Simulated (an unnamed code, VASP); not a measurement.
# Two plane-wave programs on SiO2

```
Si O
1.0
     5.03429    0.00000    0.00000
     0.00000    5.03429    0.00000
     0.00000    0.00000    7.02171
Si O
4 8
Direct
  0.29725 0.29725 0.00000
  0.20275 0.79725 0.25000
  0.70275 0.70275 0.50000
  0.79725 0.20275 0.75000
  0.23991 0.10024 0.17749
  0.39976 0.73991 0.42749
  0.76009 0.89976 0.67749
  0.60024 0.26009 0.92749
  0.73991 0.39976 0.57251
  0.89976 0.76009 0.32251
  0.26009 0.60024 0.07251
  0.10024 0.23991 0.82251
```

Alike in both runs: functional PBEsol; k mesh 6 × 6 × 4; occupations gaussian, width 0.02 eV; no spin polarisation.

The unnamed code relaxed the structure, and its values are those at the end. VASP's run is a single point on that final structure, the one shown.

|  | VASP | unnamed code |
| --- | --- | --- |
| version | VASP 6.6.1 | unnamed code |
| potentials or method | VASP PAW PBE potentials, release 64 (Si, O) | scalar-relativistic, plane waves, PAW |
| plane-wave cutoff (eV) | 520 | 420 |
| valence electrons in the cell | 64 | 64 |

|  | VASP | unnamed code | unnamed code less VASP |
| --- | --- | --- | --- |
| gap on the k mesh at the Fermi level (eV) | 5.57 | 5.57 | -0.001 |
| least direct gap on the mesh (eV) | 5.57 | 5.57 | -0.001 |
| pressure (GPa) | 0.5 | 0.0 | -0.49 |
| rms of the force components (eV/Å) | 0.012 | 0.000 | -0.0119 |

VASP's potentials were made for PBE, not for PBEsol.

How long it took:

|  | unnamed code | VASP |
| --- | --- | --- |
| wall time | 20 s | not given |
| run on | 4 threads | 1 core |
| processor | AMD EPYC 9R45 (Zen 5) | Intel Xeon Platinum 8259CL (Skylake/Cascade Lake) |
| launch command | `dft run input.yaml --threads 4 --pin off --max-ram 10240MiB --backend cpu --events-out ev --progress --plain --runs-dir out` | `mpirun -np 1 vasp_std > vasp.out` |

Each time is that of a single run on a host shared with other jobs, which can slow it. The unnamed code's time covers its whole relaxation, of 9 steps. The unnamed code was a development build.
